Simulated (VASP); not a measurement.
# AgI (I-4m2) in VASP: single point with PBE

Aim: the single point of AgI with PBE.

Everything below comes from runs of VASP 6.6.1. Logs are shortened: lines on timing, memory, paths and dates and some standing lists are left out, and cuts for length are marked.

### Step 1. The cell of the first run

The typed cell holds 32 atoms: a = 11.480 Å, b = 11.480 Å, c = 11.480 Å, α = 109.40°, β = 109.51°, γ = 109.51°.

### Step 2. Single point, PBE

INCAR

```
SYSTEM = AgI
PREC = Accurate
ENCUT = 520
EDIFF = 1E-7
ISMEAR = 0
SIGMA = 0.01
LREAL = Auto
LASPH = .TRUE.
NELM = 60
ALGO = Normal
ISIF = 2
LWAVE = .FALSE.
LCHARG = .FALSE.
GGA = PE
NBANDS = 166
LUSENCCL = .FALSE.
```

KPOINTS

```
Automatic mesh
0
Gamma
  2 2 2
  0.5 0.5 0.5
```

POSCAR

```
AgI
1.0
    9.3697771735      0.0000000000     -6.6338640007
    0.0000000000      9.3697771735      6.6338640007
    0.0000000000     -9.3697771735      6.6338640007
Ag I
16 16
Direct
    0.5000000000      0.2500000000      0.0000000000
    0.7500000000      0.2500000000      0.7500000000
    0.0000000000      0.2500000000      0.5000000000
    0.2500000000      0.2500000000      0.2500000000
    0.2500000000      0.5000000000      0.0000000000
    0.5000000000      0.5000000000      0.7500000000
    0.7500000000      0.5000000000      0.5000000000
    0.0000000000      0.5000000000      0.2500000000
    0.0000000000      0.7500000000      0.0000000000
    0.2500000000      0.7500000000      0.7500000000
    0.5000000000      0.7500000000      0.5000000000
    0.7500000000      0.7500000000      0.2500000000
    0.7500000000      0.0000000000      0.0000000000
    0.0000000000      0.0000000000      0.7500000000
    0.2500000000      0.0000000000      0.5000000000
    0.5000000000      0.0000000000      0.2500000000
    0.5000000000      0.5000000000      0.0000000000
    0.7500000000      0.5000000000      0.7500000000
    0.0000000000      0.5000000000      0.5000000000
    0.2500000000      0.5000000000      0.2500000000
    0.2500000000      0.7500000000      0.0000000000
    0.5000000000      0.7500000000      0.7500000000
    0.7500000000      0.7500000000      0.5000000000
    0.0000000000      0.7500000000      0.2500000000
    0.0000000000      0.0000000000      0.0000000000
    0.2500000000      0.0000000000      0.7500000000
    0.5000000000      0.0000000000      0.5000000000
    0.7500000000      0.0000000000      0.2500000000
    0.7500000000      0.2500000000      0.0000000000
    0.0000000000      0.2500000000      0.7500000000
    0.2500000000      0.2500000000      0.5000000000
    0.5000000000      0.2500000000      0.2500000000
```

Potentials or basis: VASP PAW PBE potentials, release 64 (Ag, I).

Command:

```sh
$ cat potpaw_PBE.64/Ag/POTCAR potpaw_PBE.64/I/POTCAR > POTCAR
$ mpirun -np 1 vasp_std > vasp.out
```

OUTCAR:

```text
SYSTEM = AgI
   PREC = Accurate
   ENCUT = 520
   EDIFF = 1E-7
   ISMEAR = 0
   LREAL = Auto
   LASPH = .TRUE.
   NELM = 60
   ISIF = 2
   GGA = PE

 ion  position               nearest neighbor table
   1  0.500  0.250  0.000-  17 2.87  26 2.87  29 2.87  32 2.87
   2  0.750  0.250  0.750-  18 2.87  27 2.87  29 2.87  30 2.87
   3  0.000  0.250  0.500-  19 2.87  28 2.87  30 2.87  31 2.87
   4  0.250  0.250  0.250-  20 2.87  25 2.87  31 2.87  32 2.87
   5  0.250  0.500  0.000-  17 2.87  20 2.87  21 2.87  30 2.87
   6  0.500  0.500  0.750-  17 2.87  18 2.87  22 2.87  31 2.87
[... 33 lines left out ...]
 A1 = (   0.0000000000,  -9.3697771735,  -6.6338640007)
 A2 = (   0.0000000000,   9.3697771735,  -6.6338640007)
 A3 = (   9.3697771735,   0.0000000000,   6.6338640007)

Analysis of symmetry for initial positions (statically):
=====================================================================
 Subroutine PRICEL returns following result:

  LATTYP: Found a body centered tetragonal cell.
 ALAT       =     4.6848885867
 C/A-ratio  =     1.4160131832

  Lattice vectors:

 A1 = (   2.3424442934,  -2.3424442934,   3.3169320003)
 A2 = (  -2.3424442934,   2.3424442934,   3.3169320004)
 A3 = (  -2.3424442934,  -2.3424442934,  -3.3169320003)

  16 primitive cells build up your supercell.

 Routine SETGRP: Setting up the symmetry group for a
 body centered tetragonal supercell.

 Subroutine GETGRP returns: Found  8 space group operations
 (whereof  8 operations were pure point group operations)
 out of a pool of 16 trial point group operations.

The static configuration has the point symmetry D_2d.

Analysis of symmetry for dynamics (positions and initial velocities):
=====================================================================
 Subroutine PRICEL returns following result:

  LATTYP: Found a body centered tetragonal cell.
 ALAT       =     4.6848885867
 C/A-ratio  =     1.4160131832

  Lattice vectors:

 A1 = (   2.3424442934,  -2.3424442934,   3.3169320003)
 A2 = (  -2.3424442934,   2.3424442934,   3.3169320004)
 A3 = (  -2.3424442934,  -2.3424442934,  -3.3169320003)

  16 primitive cells build up your supercell.

 Routine SETGRP: Setting up the symmetry group for a
 body centered tetragonal supercell.

 Subroutine GETGRP returns: Found  8 space group operations
[... 83 lines left out ...]
   EDIFFG = 0.1E-05   stopping-criterion for IOM
   NSW    =      0    number of steps for IOM
   IBRION =     -1    ionic relax: 0-MD 1-quasi-New 2-CG
   NFREE  =      0    steps in history (QN), initial steepest desc. (CG)
   ISIF   =      2    stress and relaxation
   ISYM   =      2    0-nonsym 1-usesym 2-fastsym
   POTIM  = 0.5000    time-step for ionic-motion
   TEBEG  =    0.0;   TEEND  =   0.0 temperature during run
   PSTRESS=    0.0 pullay stress
   NELECT =     288.0000    total number of electrons
   NUPDOWN=      -1.0000    fix difference up-down
   EMIN   =  10.00;   EMAX   =-10.00  energy-range for DOS
   EFERMI =   0.00;   METHOD = LEGACY
   ISMEAR =     0;   SIGMA  =   0.01  broadening in eV -4-tet -1-fermi 0-gaus
   EFERMI_NEDOS =   21; number of points for ismear=-14 and -15
   IALGO  =     38    algorithm
   IMIX   =      4    mixing-type and parameters
     AMIX     =   0.40;   BMIX     =  1.00
     AMIX_MAG =   1.60;   BMIX_MAG =  1.00
  volume/ion in A,a.u.               =      36.40       245.64
  Fermi-wavevector in a.u.,A,eV,Ry     =   1.027513  1.941718 14.364798  1.055783
  Thomas-Fermi vector in A             =   2.161462
   LORBIT       =      0    0 simple, 1 ext, 2 COOP (PROOUT), +10 PAW based schemes
   GGA     = PE    functional components
   LHFCALC =     F    Hartree Fock is set to
   AEXX    =    0.0000 exact exchange contribution
   IVDW    =     0    specifies the selected vdW correction
   LEPSILON=     F    determine dielectric tensor
   LRPA    =     F    only Hartree local field effects (RPA)
 non-spin polarized calculation
 Gauss-broadening in eV      SIGMA  =   0.01
  energy-cutoff  :      520.00
  volume of cell :     1164.81
 maximum number of plane-waves:     31377
 NGX is ok and might be reduce to    90

 number of electron     287.9999978 magnetization

 Free energy of the ion-electron system (eV)
  ---------------------------------------------------
  ext. energy  EPLUGINS =         0.00000000
  ---------------------------------------------------
  free energy    TOTEN  =       -76.69697867 eV

  energy without entropy =      -76.69697867  energy(sigma->0) =      -76.69697867

 E-fermi :   2.2908     XC(G=0):  -8.1492

 val. band max:        2.2214276061   @ k =   0.2500  -0.2500   0.2500
 cond. band min:       4.6182488473   @ k =  -0.2500   0.2500   0.2500
 fundamental gap:      2.3968212412
 Fermi energy:         2.2907839642

 k-point     1 :       0.2500    0.2500    0.2500
  band No.  band energies     occupation
      1      -9.8907      2.00000
      2      -9.8907      2.00000
      3      -9.8907      2.00000
      4      -9.8907      2.00000
      5      -9.7268      2.00000
      6      -9.7268      2.00000
[... 466 lines left out ...]
    155       6.4172      0.00000
    156       6.6580      0.00000
 [bands above 156 left out]

------------------------ aborting loop because EDIFF is reached ----------------------------------------

  FORCE on cell =-STRESS in cart. coord.  units (eV):
  Direction    XX          YY          ZZ          XY          YZ          ZX
  --------------------------------------------------------------------------------------
  -------------------------------------------------------------------------------------
  Total       -0.5122247     -0.5122247     -0.5348080      0.0000000      0.0000000      0.0000000
  in kB       -0.7045567     -0.7045567     -0.7356197      0.0000000      0.0000000      0.0000000
  external PRESSURE =      -0.7149111 kB  Pullay stress =       0.0000000 kB

 VOLUME and BASIS-vectors are now :
 -----------------------------------------------------------------------------
  energy-cutoff  :      520.00
  volume of cell :     1164.81
      direct lattice vectors                 reciprocal lattice vectors
     9.369777173  0.000000000 -6.633864001     0.106726124  0.000000000 -0.000000000
     0.000000000  9.369777173  6.633864001     0.053363062  0.053363062  0.075370855
     0.000000000 -9.369777173  6.633864001     0.053363062 -0.053363062  0.075370855

 POSITION                                       TOTAL-FORCE (eV/Angst)
 -----------------------------------------------------------------------------------
      4.68489      2.34244     -1.65847         0.000000      0.000000      0.000000
      7.02733     -4.68489      1.65847        -0.000000     -0.000000     -0.000000
      0.00000     -2.34244      4.97540         0.000000      0.000000      0.000000
      2.34244      0.00000      1.65847         0.000000     -0.000000      0.000000
      2.34244      4.68489      1.65847        -0.000000      0.000000     -0.000000
      4.68489     -2.34244      4.97540         0.000000     -0.000000      0.000000
[... 24 lines left out ...]
      2.34244     -2.34244      3.31693        -0.000000      0.000000     -0.000000
      4.68489      0.00000      0.00000        -0.000000      0.000000      0.000000
 -----------------------------------------------------------------------------------
    total drift:                               -0.000043      0.000001     -0.000031

  FREE ENERGIE OF THE ION-ELECTRON SYSTEM (eV)
  ---------------------------------------------------
  free  energy   TOTEN  =       -76.6969786723 eV

  energy  without entropy=      -76.6969786723  energy(sigma->0) =      -76.69697867
```

OSZICAR:

```text
N       E                     dE             d eps       ncg     rms          rms(c)
DAV:   1     0.178619515934E+04    0.17862E+04   -0.12345E+05   996   0.149E+03
DAV:   2     0.568483606882E+02   -0.17293E+04   -0.16706E+04  1126   0.284E+02
DAV:   3    -0.741922537217E+02   -0.13104E+03   -0.12985E+03  1128   0.710E+01
[... 11 lines left out ...]
DAV:  15    -0.766969755222E+02   -0.60229E-06   -0.46424E-06  1152   0.407E-03    0.138E-02
DAV:  16    -0.766969784954E+02   -0.29731E-05   -0.16373E-06   980   0.276E-03    0.424E-03
DAV:  17    -0.766969788830E+02   -0.38768E-06   -0.60321E-07   962   0.250E-03    0.611E-03
DAV:  18    -0.766969785999E+02    0.28315E-06   -0.62849E-08   616   0.701E-04    0.915E-04
DAV:  19    -0.766969786723E+02   -0.72449E-07   -0.24210E-08   540   0.271E-04
   1 F= -.76696979E+02 E0= -.76696979E+02  d E =-.635722E-23
```

stdout:

```text
[vt-gpu-ol-0:12102] opal_ifinit: socket() failed with errno=97
 Offloading initialized ...    1 GPUs detected
 POSCAR found type information on POSCAR AgI
 POSCAR found :  2 types and      32 ions
 scaLAPACK will be used selectively (only on CPU)
 LDA part: xc-table for (Slater+PW92), standard interpolation
 POSCAR, INCAR and KPOINTS ok, starting setup
 FFT: planning ... GRIDC
 FFT: planning ... GRID_SOFT
 FFT: planning ... GRID
 WAVECAR not read
 entering main loop
```

Run time: 2.6 min. Hardware: 1 × NVIDIA H100 80GB with 1 thread of Intel Xeon Platinum 8481C at 2.70GHz (Sapphire Rapids), shared host; peak memory 2 GiB.

Results:

* Free energy: -76.6970 eV
* Pressure: -0.1 GPa
* Band gap on the k mesh: 2.40 eV

Levels at points of the mesh, in eV from the valence-band top:
```csv
k point,band 141,band 142,band 143,band 144,band 145,band 146,band 147,band 148
"(0.25, 0.25, 0.25)",-0.07,-0.07,-0.07,-0.07,2.83,2.83,2.83,2.83
```

Caveat: spin-orbit coupling is left out, which moves the levels of the heavy elements; a shifted mesh leaves out Γ, where band edges can lie. A k mesh can miss the band edges.
